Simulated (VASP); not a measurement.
**Si2Mo: single point with PBE**

Crystal: Si2Mo.

```
Si Mo
1.0
     3.36161    0.00000    0.00000
     0.00000    3.36161    0.00000
     0.00000    0.00000    7.66045
Si Mo
4 2
Direct
  0.00000 0.00000 0.33557
  0.50000 0.50000 0.16443
  0.50000 0.50000 0.83557
  0.00000 0.00000 0.66443
  0.00000 0.00000 0.00000
  0.50000 0.50000 0.50000
```

This cell differs from its parent crystal: biaxial strain in the a-b plane: +4.5 %.

| Quantity | Value |
| --- | --- |
| Program | VASP 6.6.1 |
| Task | single point |
| Functional | PBE |
| Potentials or basis | VASP PAW PBE potentials, release 64 (Si, Mo_sv) |
| Cutoff | 520 eV |
| k mesh | 12 × 12 × 6 |
| Occupations | gaussian, width 0.1 eV |
| Spin | no spin polarisation |

The pressure is -8.7 GPa. The largest force is 0.009 eV/Å and the band gap on the k mesh is zero (bands 22 and 23 overlap by 0.59 eV).

Forces in eV/Å, atoms in the order of the input:
```
Si   0.000  0.000 -0.009
Si   0.000  0.000  0.009
Si   0.000  0.000 -0.009
Si   0.000  0.000  0.009
Mo   0.000  0.000  0.000
Mo   0.000  0.000  0.000
```

Stress tensor (GPa, compression positive):
```
-16.56   0.00   0.00
  0.00 -16.56   0.00
  0.00   0.00   7.00
```

Levels at points of the mesh, in eV from the Fermi level:
```tsv
k point	band 19	band 20	band 21	band 22	band 23	band 24	band 25	band 26
(0.00, 0.00, 0.00)	-0.72	-0.72	-0.25	-0.25	0.22	0.39	2.63	2.99
(0.50, 0.00, 0.00)	-1.33	-1.33	-0.65	-0.65	1.76	1.76	3.27	3.27
(0.50, 0.50, 0.00)	-2.14	-2.14	-1.10	-1.10	1.97	1.97	2.58	2.58
(0.00, 0.00, 0.50)	-1.32	-1.32	0.30	0.30	1.58	1.58	1.58	1.58
(0.50, 0.00, 0.50)	-1.99	-1.99	-0.38	-0.38	1.94	1.94	2.83	2.83
(0.50, 0.50, 0.50)	-1.58	-1.58	-1.58	-1.58	0.66	0.66	1.97	1.97
```

Run time: 2.2 min on 1 thread of Intel(R) Xeon(R) 6975P-C (Granite Rapids) (shared host), peak memory 0.37 GiB.

Caveat: the cell differs from its parent crystal (biaxial strain in the a-b plane: +4.5 %); the stress differs along the axes, from -17 to 7 GPa.
